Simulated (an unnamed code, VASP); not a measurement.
**Two plane-wave programs on MnCu**

Contents of INCAR:

```
PREC     = Accurate       # precision mode
ENCUT    = 520            # plane-wave cutoff, eV
EDIFF    = 1E-7           # SCF threshold, eV
ISMEAR   = 0              # smearing method
SIGMA    = 0.1            # smearing width, eV
LREAL    = F              # projectors in reciprocal space
LASPH    = T              # aspherical terms in the spheres
NELM     = 150            # most SCF steps
ALGO     = Normal         # electronic algorithm
ISIF     = 2              # what is computed and relaxed
LWAVE    = F              # write WAVECAR
LCHARG   = F              # write CHGCAR
ISPIN    = 2              # spin polarisation
MAGMOM   = 0.5 0          # initial moments
LORBIT   = 11             # projections on sites
LMAXMIX  = 4              # l up to which the mixer works
GGA      = PE             # functional
NBANDS   = 23             # bands
```

The input KPOINTS:

```
Automatic mesh
0
Gamma
  18 18 18
```

File POSCAR:

```
MnCu
1.0
   -1.8852375576     -1.8852375576     -3.6930058167
   -1.8852375576     -3.6930058167     -1.8852375576
   -3.6930058167     -1.8852375576     -1.8852375576
Mn Cu
1 1
Direct
    0.0000000000      0.0000000000      0.0000000000
    0.5000000000      0.5000000000      0.5000000000
```

Input for the unnamed code:

```yaml
crystal:
  lattice:
    - [1.8852375576, 1.8852375576, 3.6930058167]
    - [1.8852375576, 3.6930058167, 1.8852375576]
    - [3.6930058167, 1.8852375576, 1.8852375576]
  atoms:
    - { symbol: Mn, position: [0.0, 0.0, 0.0], spin: 0.5 }
    - { symbol: Cu, position: [0.5, 0.5, 0.5] }
basis:
  ecutwfc: 420
kpoints:
  mp_grid: { grid: [18, 18, 18] }
hamiltonian:
  xc: pbe
scf:
  occupations: { method: gaussian, width: 0.1 }
  lower_state_search: "off"
output:
  forces: true
  stress: true
  eigenvalues: true
  populations: true
magnetization:
  spin_polarized: true
```

Alike in both runs: task single point; functional PBE; k mesh 18 × 18 × 18; occupations gaussian, width 0.1 eV; collinear spin.

```csv
,VASP,unnamed code
version,VASP 6.6.1,unnamed code
potentials or method,"VASP PAW PBE potentials, release 64 (Mn_pv, Cu)","scalar-relativistic, plane waves, PAW"
plane-wave cutoff (eV),520,420
valence electrons in the cell,24,34
```

The unnamed code gave:

- gap on the k mesh at the Fermi level (eV): none
- pressure (GPa): 0.0
- net moment per atom (μB): 1.30
- size of the moment on the site where the two differ most (μB): 2.42

Task: Estimate VASP's values.

Result: gap on the k mesh at the Fermi level (eV): none; pressure (GPa): -12.7; net moment per atom (μB): 0.00; size of the moment on the site where the two differ most (μB): 0.00.

The net moments are unlike, so the other rows may belong to different states. Site moments also hang on the region over which each program counts them. A gap of «none» marks a metal or a gap that the smearing closes. VASP's potentials hold 24 valence electrons a cell and the unnamed code's 34, so a difference there can come from the potentials and not from the codes. The unnamed code's warnings: spin hold released.

How long it took:

|  | unnamed code | VASP |
| --- | --- | --- |
| wall time | 190 s | not given |
| run on | 1 thread | 1 core |
| processor | Intel Xeon at 2.7 GHz | Intel Xeon Platinum 8488C (Sapphire Rapids) |
| launch command | `dft run input.yaml --threads 1 --pin off --max-ram 2560MiB --backend cpu --events-out ev --progress --plain --runs-dir out` | `mpirun -np 1 vasp_std > vasp.out` |

Each run was timed once on a shared host, so it is rough. A time includes anything else that the run computed. The unnamed code was a development build. These times show the scale of the cost.
